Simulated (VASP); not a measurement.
**Al3Au: single point with PBEsol**

Crystal: Al3Au.

```xyz
4
Lattice="-2.0253 2.0253 4.0566 2.0253 -2.0253 4.0566 2.0253 2.0253 -4.0566" Properties=species:S:1:pos:R:3 pbc="T T T"
Au   -0.0198    0.0284    0.0005
Al   -0.0033    0.0023    4.1249
Al    2.0287   -0.0261    2.1018
Al   -0.0197    1.9909    2.0023
```

This cell differs from its parent crystal: atoms moved at random.

| Quantity | Value |
| --- | --- |
| Program | VASP 6.6.1 |
| Task | single point |
| Functional | PBEsol |
| Potentials or basis | VASP PAW PBE potentials, release 64 (Au, Al) |
| Cutoff | 520 eV |
| k mesh | 9 × 9 × 9 |
| Occupations | fermi-dirac, width 0.05 eV |
| Spin | no spin polarisation |

```
Pressure               : -2.5 GPa
Largest force          : 0.278 eV/Å
Band gap on the k mesh : zero (band 10 reaches 10.32 eV, above the bottom of band 11 at 7.16 eV)
```

Forces in eV/Å, atoms in the order of the input:
```
Au   0.020 -0.055  0.055
Al  -0.046 -0.009 -0.233
Al  -0.061  0.015 -0.081
Al   0.088  0.049  0.259
```

Stress tensor (GPa, compression positive):
```
-2.04  0.00  0.05
 0.00 -2.70  0.01
 0.05  0.01 -2.69
```

Levels at points of the mesh, in eV from the Fermi level:
```tsv
k point	band 7	band 8	band 9	band 10	band 11	band 12	band 13	band 14
(0.00, 0.00, 0.00)	-2.61	-0.02	0.06	0.34	0.68	0.77	0.83	1.00
```

It took 8.7 min on 1 thread of Intel(R) Xeon(R) Platinum 8375C CPU @ 2.90GHz (Ice Lake), with other jobs on the host, peak memory 0.53 GiB.

Caveat: the cell differs from its parent crystal (atoms moved at random); the PAW data sets were made with another functional, which shifts forces and pressure a little; spin-orbit coupling is left out, which moves the levels of the heavy elements.
